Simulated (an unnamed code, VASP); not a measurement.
Two plane-wave programs on LuHfO

The input INCAR:

```
PREC     = Accurate       # precision mode
ENCUT    = 600            # plane-wave cutoff, eV
EDIFF    = 1E-6           # SCF threshold, eV
ISMEAR   = 0              # smearing method
SIGMA    = 0.1            # smearing width, eV
LREAL    = F              # projectors in reciprocal space
LASPH    = T              # aspherical terms in the spheres
NELM     = 120            # most SCF steps
ALGO     = Normal         # electronic algorithm
ISIF     = 2              # what is computed and relaxed
LWAVE    = F              # write WAVECAR
LCHARG   = F              # write CHGCAR
GGA      = PE             # functional
NBANDS   = 28             # bands
GGA_COMPAT= F
```

KPOINTS

```
Automatic mesh
0
Gamma
  6 6 4
```

The input POSCAR:

```
LuHfO
1.0
    4.0241624900      0.0000000000      0.0000000000
   -2.0120812500      3.4850269500      0.0000000000
    0.0000000000      0.0000000000      4.1217299600
Lu Hf O
1 1 1
Direct
    0.0000000000      0.0000000000      0.0000000000
    0.3333333300      0.6666666700      0.5000000000
    0.6666666700      0.3333333300      0.5000000000
```

Input for the unnamed code:

```yaml
crystal:
  lattice:
    - [4.02416249, 0.0, 0.0]
    - [-2.01208125, 3.48502695, 0.0]
    - [0.0, 0.0, 4.12172996]
  atoms:
    - { symbol: Lu, position: [0.0, 0.0, 0.0] }
    - { symbol: Hf, position: [0.33333333, 0.66666667, 0.5] }
    - { symbol: O, position: [0.66666667, 0.33333333, 0.5] }
basis:
  ecutwfc: 420
kpoints:
  mp_grid: { grid: [6, 6, 4] }
hamiltonian:
  xc: pbe
scf:
  occupations: { method: gaussian, width: 0.1 }
  lower_state_search: "off"
output:
  forces: true
  stress: true
  eigenvalues: true
```

Change from the starting cell: species swapped into the ZrBeB type (P-6m2, No. 187).

Alike in both runs: task single point; functional PBE; k mesh 6 × 6 × 4; occupations gaussian, width 0.1 eV; no spin polarisation.

|  | VASP | unnamed code |
| --- | --- | --- |
| version | VASP 6.6.1 | unnamed code |
| potentials or method | VASP PAW PBE potentials, release 64 (Lu, Hf_pv, O) | scalar-relativistic, plane waves, PAW |
| plane-wave cutoff (eV) | 600 | 420 |
| valence electrons in the cell | 41 | 57 |

```csv
,VASP,unnamed code,unnamed code less VASP
gap on the k mesh at the Fermi level (eV),none,none,-
pressure (GPa),-2.8,-2.3,+0.50
"traceless stress, the component that is largest in VASP (GPa)",10.95,10.58,-0.368
```

A gap of «none» marks a metal or a gap that the smearing closes. The functional is the same, so the differences come from potentials, cutoffs and numerics. VASP's potentials hold 41 valence electrons a cell and the unnamed code's 57, so a difference there can come from the potentials and not from the codes.

The k mesh is coarse, so the values compare programs but aren't converged. Spin-orbit coupling is off throughout.

Run times:

|  | unnamed code | VASP |
| --- | --- | --- |
| wall time | 5 s | not given |
| run on | 1 thread | 1 core |
| processor | Intel Xeon at 2.7 GHz | Intel Xeon Platinum 8375C (Ice Lake) |
| launch command | `dft run input.yaml --threads 1 --pin off --max-ram 2560MiB --backend cpu --events-out ev --progress --plain --runs-dir out` | `mpirun -np 1 vasp_std > vasp.out` |

Each time is that of a single run on a shared host, so it is rough. A run may also have computed things that aren't shown. The unnamed code was a development build. These times show the scale of the cost.
